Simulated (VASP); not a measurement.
Set up this calculation in VASP 6.6.1, as the native input.

```
Task                                : relaxation of the atoms
Functional                          : LDA
Potentials or basis                 : VASP PAW LDA potentials, release 64 (Ge_d, H)
Cutoff                              : 520 eV
k mesh                              : 3 × 3 × 1
Occupations                         : gaussian, width 0.05 eV
Spin                                : no spin polarisation
Dipole correction                   : yes
Atoms held fixed (from 0)           : [0, 1, 2, 3, 4, 5, 6, 7, 20, 21, 22, 23, 24, 25, 26, 27]
Further INCAR settings              : LREAL = Auto; ALGO = Normal; EDIFF = 1e-06; IBRION = 2; EDIFFG = -0.03; NSW = 50
Atoms held along some axes (from 0) : atom 16 along c; atom 17 along c
```

The structure of Ge5H2 lies in POSCAR:

```
Ge5H2
1.0
    7.9504584305      0.0000000000      0.0000000000
    0.0000000000      7.9504584305      0.0000000000
    0.0000000000      0.0000000000     19.3782629924
Ge H
20 8
Selective dynamics
Direct
    0.5000000000      0.5000000000      0.2531929680  F F F
    0.5000000000      0.0000000000      0.2531929680  F F F
    0.0000000000      0.5000000000      0.2531929680  F F F
    0.0000000000      0.0000000000      0.2531929680  F F F
    0.7500000000      0.5000000000      0.3257204060  F F F
    0.7500000000      0.0000000000      0.3257204060  F F F
    0.2500000000      0.5000000000      0.3257204060  F F F
    0.2500000000      0.0000000000      0.3257204060  F F F
    0.7439283473      0.7489393855      0.4012967882  T T T
    0.7439283473      0.2510606145      0.4012967882  T T T
    0.2610324014      0.7481622420      0.3953964417  T T T
    0.2610324014      0.2518377580      0.3953964417  T T T
    0.0041599893      0.7452271011      0.4730001398  T T T
    0.0041599893      0.2547728989      0.4730001398  T T T
    0.4932675370      0.7495651429      0.4773318023  T T T
    0.4932675370      0.2504348571      0.4773318023  T T T
    0.1492681732      0.0000000000      0.5062609423  T T F
    0.1522390331      0.5000000000      0.5062609423  T T F
    0.4365972204      0.0000000000      0.5519471727  T T T
    0.4501054666      0.5000000000      0.5546389602  T T T
    0.5090621173      0.6542935074      0.2055986752  F F F
    0.5090621173      0.3457064926      0.2055986752  F F F
    0.5090621173      0.1542935074      0.2055986752  F F F
    0.5090621173     -0.1542935074      0.2055986752  F F F
   -0.0090621173      0.3457064926      0.2055986752  F F F
   -0.0090621173      0.6542935074      0.2055986752  F F F
   -0.0090621173     -0.1542935074      0.2055986752  F F F
   -0.0090621173      0.1542935074      0.2055986752  F F F
```

One way to write it, as run:

INCAR

```
  ALGO = Normal
  DIPOL = 0.5 0.5 0.342
  EDIFF = 1E-6
  EDIFFG = -0.03
  ENCUT = 520
  GGA = CA
  IBRION = 2
  IDIPOL = 3
  ISIF = 2
  ISMEAR = 0
  KPAR = 2
  LASPH = True
  LCHARG = False
  LDIPOL = True
  LREAL = Auto
  LWAVE = False
  NELM = 80
  NSW = 50
  PREC = Accurate
  SIGMA = 0.05
```

KPOINTS

```
k-points
0
Gamma
  3 3 1
```

Potentials or basis: VASP PAW LDA potentials, release 64 (Ge_d, H).

Launch:

```console
$ cat potpaw_LDA.64/Ge_d/POTCAR potpaw_LDA.64/H/POTCAR > POTCAR
$ mpirun -np 8 vasp_std > vasp.out
```

It gave:

| Quantity | Value |
| --- | --- |
| Energy gained by relaxing | 2.2 meV/atom |
| Ionic steps | 13 |
| Band gap on the k mesh | 0.53 eV |

It took 13 min on 8 MPI ranks on Intel(R) Xeon(R) 6975P-C (Granite Rapids), with other jobs on the host, peak memory 0.46 GiB a rank.
